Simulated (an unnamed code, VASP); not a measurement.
**Two plane-wave programs on S**

```
S
1.0
     0.00000    3.16306    3.16306
     3.16306    0.00000    3.16306
     3.16306    3.16306    0.00000
S
2
Cartesian
  3.1631 3.1631 3.1631
  4.7446 4.7446 4.7446
```

Alike in both runs: task relaxation of cell and atoms; functional PBEsol; k mesh 6 × 6 × 6; occupations gaussian, width 0.1 eV; no spin polarisation.

|  | VASP | unnamed code |
| --- | --- | --- |
| version | VASP 6.6.1 | unnamed code |
| potentials or method | VASP PAW PBE potentials, release 64 (S), cutoff 600 eV | scalar-relativistic, plane waves, PAW |
| valence electrons in the cell | 12 | 12 |

```csv
,VASP,unnamed code,unnamed code less VASP
"gap on the k mesh at the Fermi level, each at its own relaxed structure (eV)",none,none,-
relaxed volume (Å³/atom),22.66,22.66,-0.001
relaxed cell length with the largest relative difference (Å),4.002,4.002,-0.0001
```

VASP's potentials were made for PBE, not for PBEsol. A gap of «none» marks a metal or a gap that the smearing closes.

Noted on VASP's run: the volume moved by over 15 %.

How long it took:

|  | VASP | unnamed code |
| --- | --- | --- |
| wall time | not given | 1.1 s |
| run on | 1 core | 4 threads |
| processor | Intel Xeon Platinum 8559C (Emerald Rapids) | not recorded |
| launch command | `mpirun -np 1 vasp_std > vasp.out` | `dft run input.yaml --threads 4 --pin off --max-ram 8192MiB --backend cpu --events-out ev --progress --plain --runs-dir out` |

Each time is that of a single run on a host shared with other jobs, which can slow it. The unnamed code's time covers its whole relaxation, of 6 steps. The unnamed code was a development build. These times show the scale of the cost.
